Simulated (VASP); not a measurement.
## TaN: single point with LDA

TaN:

```
Ta N
1.0
     2.91524    0.00000    0.00000
    -1.45762    2.52467    0.00000
     0.00000    0.00000    2.85749
Ta N
1 1
Cartesian
  0.0000 1.6831 1.4287
  0.0000 0.0000 0.0000
```

| Property | Result |
| --- | --- |
| Program | VASP 6.6.1 |
| Task | single point |
| Functional | LDA |
| Potentials or basis | VASP PAW LDA potentials, release 64 (Ta_pv, N) |
| Cutoff | 520 eV |
| k mesh | 18 × 18 × 14 |
| Occupations | fermi-dirac, width 0.15 eV |
| Spin | no spin polarisation |

```yaml
Pressure: -1.0 GPa
Band_gap_on_the_k_mesh: zero (bands 8 and 9 overlap by 0.38 eV)
```

Stress tensor (GPa, compression positive):
```
-1.11  0.00  0.00
 0.00 -1.11  0.00
 0.00  0.00 -0.92
```

Levels at points of the mesh, in eV from the Fermi level:
```csv
k point,band 4,band 5,band 6,band 7,band 8,band 9,band 10,band 11,band 12,band 13
"(0.00, 0.00, 0.00)",-17.76,-4.70,-4.70,-4.35,-2.93,2.50,3.66,3.66,4.04,4.04
"(0.50, 0.00, 0.00)",-15.32,-8.41,-5.34,-3.62,-3.22,3.01,4.13,5.29,5.41,7.77
"(0.00, 0.00, 0.50)",-14.89,-9.49,-3.87,-3.87,-0.16,-0.16,2.49,3.30,3.30,8.47
"(0.50, 0.00, 0.50)",-15.71,-7.47,-6.26,-5.87,-0.27,4.33,5.47,6.25,7.23,10.50
```

It took 75 s on 1 thread of Intel Xeon 8259CL (shared host), peak memory 0.21 GiB.

Caveat: spin-orbit coupling is left out, which moves the levels of the heavy elements.
